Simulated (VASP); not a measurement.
A run of VASP 6.6.1 is set up as follows.

The input INCAR:

```
SYSTEM = Al
PREC     = Accurate       ! precision mode
ENCUT    = 600            ! plane-wave cutoff, eV
EDIFF    = 1E-8           ! SCF threshold, eV
ISMEAR   = -1             ! smearing method
SIGMA    = 0.05           ! smearing width, eV
LREAL    = .False.        ! projectors in reciprocal space
LASPH    = .True.         ! aspherical terms in the spheres
NELM     = 60             ! most SCF steps
ALGO     = Normal         ! electronic algorithm
ISIF     = 3              ! what is computed and relaxed
LWAVE    = .False.        ! write WAVECAR
LCHARG   = .True.         ! write CHGCAR
GGA      = PS             ! functional
NBANDS   = 14             ! bands
IBRION   = 6              ! ionic algorithm
NFREE    = 2            
POTIM    = 0.015          ! step
NSW      = 1              ! ionic steps
```

File KPOINTS:

```
regular mesh
0
Gamma
  10 10 4
  0 0 0
```

The input POSCAR:

```
Al
1.0
    2.8270770242      0.0000000000      0.0000000000
   -1.4135385121      2.4483205214      0.0000000000
    0.0000000000      0.0000000000      9.1859930700
Al
4
Direct
    0.6666666667      0.3333333333      0.7500000000
    0.0000000000      0.0000000000      0.5000000000
    0.3333333333      0.6666666667      0.2500000000
    0.0000000000      0.0000000000      0.0000000000
```

Potentials or basis: VASP PAW PBE potentials, release 64 (Al).

Run with:

```bash
$ cat potpaw_PBE.64/Al/POTCAR > POTCAR
$ mpirun -np 1 vasp_std > vasp.out
```

(1) Predict the Voigt bulk modulus.

(2) What does it give for the highest phonon frequency at Γ?

Answers

(1) 91 GPa.

(2) 358 cm⁻¹.

Pressure term: the pressures along x, y and z are 0.92, 0.92 and 4.0 GPa, from the first "in kB" line of OUTCAR. VASP's IBRION = 6 tables leave the pressure out of the nine constants of the upper-left block (C11, C12, …, C33). This is a convention, and it matters only for a stressed cell: the moduli and the test of stability need the slopes of stress against strain, which include it. So each of those nine had the mean of the pressures along its two axes added, and the others, such as C44, are unchanged. For a stress that isn't hydrostatic this is approximate, and the constants may still be off by about 3.1 GPa. That makes C11 174 GPa in place of 173, and the Voigt bulk modulus 91 GPa in place of 89.

Caveat: the cell is under stress, which shifts elastic constants; the PAW data sets were made with another functional, which shifts forces and pressure a little.

The PBEsol elastic-constant run behind this (4 atoms in its input) took 6.7 min on one MPI rank of Intel Xeon 6975P-C (Granite Rapids). The host was shared with other jobs.
